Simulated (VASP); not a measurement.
# Pb (Fm-3m) in VASP: notebook, part 2 of 2

VASP 6.6.1. Earlier steps stand in the parts before.

### Step 3. Single point, PBEsol

This run uses another cell than the first one, of 22.90 Å³/atom.

The input, INCAR:

```
SYSTEM = Pb
PREC = Accurate
ENCUT = 500
EDIFF = 1E-6
ISMEAR = 0
SIGMA = 0.1
LREAL = .False.
LASPH = .True.
NELM = 120
ALGO = Normal
ISIF = 2
LWAVE = .False.
LCHARG = .True.
GGA = PS
LELF = .True.
LVHAR = .True.
NBANDS = 13
GGA_COMPAT = .False.
```

The input, KPOINTS:

```
regular mesh
0
Gamma
  22 22 22
  0 0 0
```

The input, POSCAR:

```
Pb
1.0
    0.0000000000      2.2537647426      2.2537647426
    2.2537647426      0.0000000000      2.2537647426
    2.2537647426      2.2537647426      0.0000000000
Pb
1
Direct
    0.0000000000      0.0000000000      0.0000000000
```

Potentials or basis: VASP PAW PBE potentials, release 64 (Pb_d).

Started as:

```sh
$ cat potpaw_PBE.64/Pb_d/POTCAR > POTCAR
$ mpirun -np 1 vasp_std > vasp.out
```

It took 91 s on 1 thread of Intel Xeon 8259CL, shared host; peak memory 0.21 GiB.

It converged, with:

| Quantity | Value |
| --- | --- |
| Free energy | -3.5754 eV |
| Pressure | 24.9 GPa |
| Band gap on the k mesh | zero (bands 7 and 8 overlap by 12.01 eV) |

Levels at points of the mesh, in eV from the Fermi level:
```tsv
k point	band 3	band 4	band 5	band 6	band 7	band 8	band 9	band 10	band 11	band 12
(0.00, 0.00, 0.00)	-17.55	-17.23	-17.23	-14.24	9.54	9.54	9.54	9.56	14.66	14.67
(0.50, 0.00, 0.00)	-17.54	-16.94	-16.94	-8.60	-6.01	7.05	7.05	9.04	12.24	12.93
(0.50, 0.50, 0.00)	-16.96	-16.87	-16.87	-6.44	-4.76	2.12	2.12	6.25	7.57	19.60
```

Caveat: the cell stands under pressure; the PAW data sets were made with another functional, which shifts forces and pressure a little; spin-orbit coupling is left out, which moves the levels of the heavy elements.

### Step 4. Single point, PBEsol

This run uses another cell than the first one, of 22.90 Å³/atom.

The input, INCAR:

```
PREC = Accurate
ENCUT = 500
EDIFF = 1E-6
ISMEAR = 0
SIGMA = 0.1
LREAL = F
LASPH = T
NELM = 120
ALGO = Normal
ISIF = 2
LWAVE = F
LCHARG = F
GGA = PS
NBANDS = 13
GGA_COMPAT = F
```

The input, KPOINTS:

```
Automatic mesh
0
Gamma
  22 22 22
```

POSCAR is that of step 3.

Potentials or basis: VASP PAW PBE potentials, release 64 (Pb_d).

Started as:

```sh
$ cat potpaw_PBE.64/Pb_d/POTCAR > POTCAR
$ mpirun -np 1 vasp_std > vasp.out
```

OUTCAR:

```text
PREC = Accurate
   ENCUT = 500
   EDIFF = 1E-6
   ISMEAR = 0
   LREAL = F
   LASPH = T
   NELM = 120
   ISIF = 2
   GGA = PS

 ion  position               nearest neighbor table
   1  0.000  0.000  0.000-

  LATTYP: Found a face centered cubic cell.
 ALAT       =     4.5075294852

  Lattice vectors:

 A1 = (   0.0000000000,   2.2537647426,   2.2537647426)
 A2 = (   2.2537647426,   0.0000000000,   2.2537647426)
 A3 = (   2.2537647426,   2.2537647426,   0.0000000000)

Analysis of symmetry for initial positions (statically):
[... 552 lines left out ...]
      5      -6.0435      2.00000
      6       2.1222      2.00000
      7       5.2255      2.00000
      8      17.3918      0.00000
      9      17.9478      0.00000
     10      19.8532      0.00000
     11      23.3919      0.00000
     12      23.9532      0.00000
     13      24.4030      0.00000

 [... further k-points ...]
[... 5 lines left out ...]
  --------------------------------------------------------------------------------------
  -------------------------------------------------------------------------------------
  Total        3.5576171      3.5576171      3.5576171      0.0000000      0.0000000     -0.0000000
  in kB      248.9511018    248.9511018    248.9511018      0.0000000      0.0000000     -0.0000000
  external PRESSURE =     248.9511018 kB  Pullay stress =       0.0000000 kB

 VOLUME and BASIS-vectors are now :
 -----------------------------------------------------------------------------
  energy-cutoff  :      500.00
  volume of cell :       22.90
      direct lattice vectors                 reciprocal lattice vectors
     0.000000000  2.253764743  2.253764743    -0.221851017  0.221851017  0.221851017
     2.253764743  0.000000000  2.253764743     0.221851017 -0.221851017  0.221851017
     2.253764743  2.253764743  0.000000000     0.221851017  0.221851017 -0.221851017

 POSITION                                       TOTAL-FORCE (eV/Angst)
 -----------------------------------------------------------------------------------
      0.00000      0.00000      0.00000         0.000000      0.000000      0.000000
 -----------------------------------------------------------------------------------
    total drift:                               -0.000000      0.000000      0.000000

  FREE ENERGIE OF THE ION-ELECTRON SYSTEM (eV)
  ---------------------------------------------------
  free  energy   TOTEN  =        -3.5753659216 eV

  energy  without entropy=       -3.5733327995  energy(sigma->0) =       -3.57434936
```

OSZICAR:

```text
N       E                     dE             d eps       ncg     rms          rms(c)
DAV:   1     0.104481250644E+03    0.10448E+03   -0.70502E+03  8794   0.134E+03
DAV:   2     0.860576220939E+00   -0.10362E+03   -0.10013E+03  9023   0.320E+02
DAV:   3    -0.351929726137E+01   -0.43799E+01   -0.43585E+01 10580   0.709E+01
DAV:   4    -0.360854518057E+01   -0.89248E-01   -0.89222E-01 10395   0.101E+01
DAV:   5    -0.361216037532E+01   -0.36152E-02   -0.36151E-02 11829   0.195E+00    0.100E+00
DAV:   6    -0.358491128002E+01    0.27249E-01   -0.25735E-02 11047   0.336E+00    0.469E-01
DAV:   7    -0.357609953412E+01    0.88117E-02   -0.11348E-02 12234   0.203E+00    0.974E-02
DAV:   8    -0.357537100779E+01    0.72853E-03   -0.66408E-04 13273   0.440E-01    0.823E-03
DAV:   9    -0.357536725576E+01    0.37520E-05   -0.82920E-06 11143   0.537E-02    0.512E-03
DAV:  10    -0.357536587696E+01    0.13788E-05   -0.35138E-07  7484   0.874E-03    0.244E-04
DAV:  11    -0.357536592162E+01   -0.44663E-07   -0.84458E-08  6274   0.492E-03
   1 F= -.35753659E+01 E0= -.35743494E+01  d E =-.203312E-02
```

Wall time 87 s (1 thread of Intel Xeon 8259CL, shared host); peak memory 0.21 GiB.

What came out:

```yaml
Free_energy: -3.5754 eV
Pressure: 24.9 GPa
Band_gap_on_the_k_mesh: zero (bands 7 and 8 overlap by 12.01 eV)
```

Caveat: the cell stands under pressure; the PAW data sets were made with another functional, which shifts forces and pressure a little; spin-orbit coupling is left out, which moves the levels of the heavy elements.

### Step 5. Single point, PBEsol

This run uses another cell than the first one, of 23.93 Å³/atom.

The input, INCAR:

```
ALGO     = Normal         # electronic algorithm
EDIFF    = 1E-6           # SCF threshold, eV
ENCUT    = 500            # plane-wave cutoff, eV
GGA      = PS             # functional
GGA_COMPAT= False        
ISIF     = 2              # what is computed and relaxed
ISMEAR   = 0              # smearing method
LASPH    = True           # aspherical terms in the spheres
LCHARG   = False          # write CHGCAR
LREAL    = False          # projectors in reciprocal space
LWAVE    = False          # write WAVECAR
NBANDS   = 13             # bands
NELM     = 120            # most SCF steps
PREC     = Accurate       # precision mode
SIGMA    = 0.1            # smearing width, eV
```

The input, KPOINTS:

```
k-points
0
Gamma
  22 22 22
```

The input, POSCAR:

```
Pb
1.0
    0.0000000000      2.2871647743      2.2871647743
    2.2871647743      0.0000000000      2.2871647743
    2.2871647743      2.2871647743      0.0000000000
Pb
1
Direct
    0.0000000000      0.0000000000      0.0000000000
```

Started as:

```sh
$ cat potpaw_PBE.64/Pb_d/POTCAR > POTCAR
$ mpirun -np 1 vasp_std > vasp.out
```

It took 85 s on 1 thread of Intel Xeon 8259CL, shared host; peak memory 0.21 GiB.

Results (log left out):

| Quantity | Value |
| --- | --- |
| Free energy | -3.7157 eV |
| Pressure | 18.6 GPa |
| Band gap on the k mesh | zero (bands 7 and 8 overlap by 11.57 eV) |

Levels at points of the mesh, in eV from the Fermi level:
| k point | band 3 | band 4 | band 5 | band 6 | band 7 | band 8 | band 9 | band 10 | band 11 | band 12 |
| --- | --- | --- | --- | --- | --- | --- | --- | --- | --- | --- |
| (0.00, 0.00, 0.00) | -17.44 | -17.15 | -17.15 | -13.80 | 9.20 | 9.20 | 9.20 | 9.62 | 14.17 | 14.28 |
| (0.50, 0.00, 0.00) | -17.42 | -16.89 | -16.89 | -8.53 | -5.70 | 6.81 | 6.81 | 9.10 | 11.74 | 12.63 |
| (0.50, 0.50, 0.00) | -16.91 | -16.83 | -16.83 | -6.49 | -4.50 | 2.11 | 2.11 | 6.07 | 7.39 | 19.40 |

Caveat: the cell stands under pressure; the PAW data sets were made with another functional, which shifts forces and pressure a little; spin-orbit coupling is left out, which moves the levels of the heavy elements.

### Step 6. Single point, PBEsol

The input, INCAR:

```
SYSTEM = Pb
  PREC = Accurate
  ENCUT = 500
  EDIFF = 1E-6
  ISMEAR = 0
  SIGMA = 0.1
  LREAL = .False.
  LASPH = .True.
  NELM = 120
  ALGO = Normal
  ISIF = 2
  LWAVE = .False.
  LCHARG = .False.
  GGA = PS
  NBANDS = 13
  GGA_COMPAT = .False.
```

The input, KPOINTS:

```
regular mesh
0
Gamma
  22 22 22
  0 0 0
```

The input, POSCAR:

```
Pb
1.0
    0.0000000000      2.3283609300      2.3283609300
    2.3283609300      0.0000000000      2.3283609300
    2.3283609300      2.3283609300      0.0000000000
Pb
1
Direct
    0.0000000000      0.0000000000      0.0000000000
```

Potentials or basis: VASP PAW PBE potentials, release 64 (Pb_d).

Started as:

```sh
$ cat potpaw_PBE.64/Pb_d/POTCAR > POTCAR
$ mpirun -np 1 vasp_std > vasp.out
```

It took 77 s on 1 thread of Intel Xeon 8259CL, shared host; peak memory 0.21 GiB.

It converged, with:

| Item | Value |
| --- | --- |
| Free energy | -3.8430 eV |
| Pressure | 12.4 GPa |
| Band gap on the k mesh | zero (bands 7 and 8 overlap by 11.02 eV) |

Levels at points of the mesh, in eV from the Fermi level:
| k point | band 4 | band 5 | band 6 | band 7 | band 8 | band 9 | band 10 | band 11 |
| --- | --- | --- | --- | --- | --- | --- | --- | --- |
| (0.00, 0.00, 0.00) | -17.07 | -17.07 | -13.29 | 8.79 | 8.79 | 8.79 | 9.68 | 13.54 |
| (0.50, 0.00, 0.00) | -16.85 | -16.85 | -8.44 | -5.34 | 6.52 | 6.52 | 9.15 | 11.17 |
| (0.50, 0.50, 0.00) | -16.79 | -16.79 | -6.56 | -4.21 | 2.10 | 2.10 | 5.88 | 7.19 |

Caveat: the cell stands under pressure; the PAW data sets were made with another functional, which shifts forces and pressure a little; spin-orbit coupling is left out, which moves the levels of the heavy elements.

### Step 7. Overview

| cell | k mesh | gap on the mesh (eV) | pressure (GPa) |
| --- | --- | --- | --- |
| a = 3.293 Å, angles 60.0°, 1 atom | 20 × 20 × 20 | none | 12.4 |
| a = 3.187 Å, angles 60.0°, 1 atom | 22 × 22 × 22 | none | 24.9 |
| a = 3.235 Å, angles 60.0°, 1 atom | 22 × 22 × 22 | none | 18.6 |
| a = 3.293 Å, angles 60.0°, 1 atom | 22 × 22 × 22 | none | 12.4 |

Alike in all rows: task single point; level PBEsol; potentials or basis VASP PAW PBE potentials, release 64 (Pb_d); no spin polarisation; cutoff (eV) 500; smearing gaussian 0.1 eV.

Caveats: the cell stands under pressure; the PAW data sets were made with another functional, which shifts forces and pressure a little; spin-orbit coupling is left out, which moves the levels of the heavy elements.

Absolute energies hang on the potentials; compare differences alone.
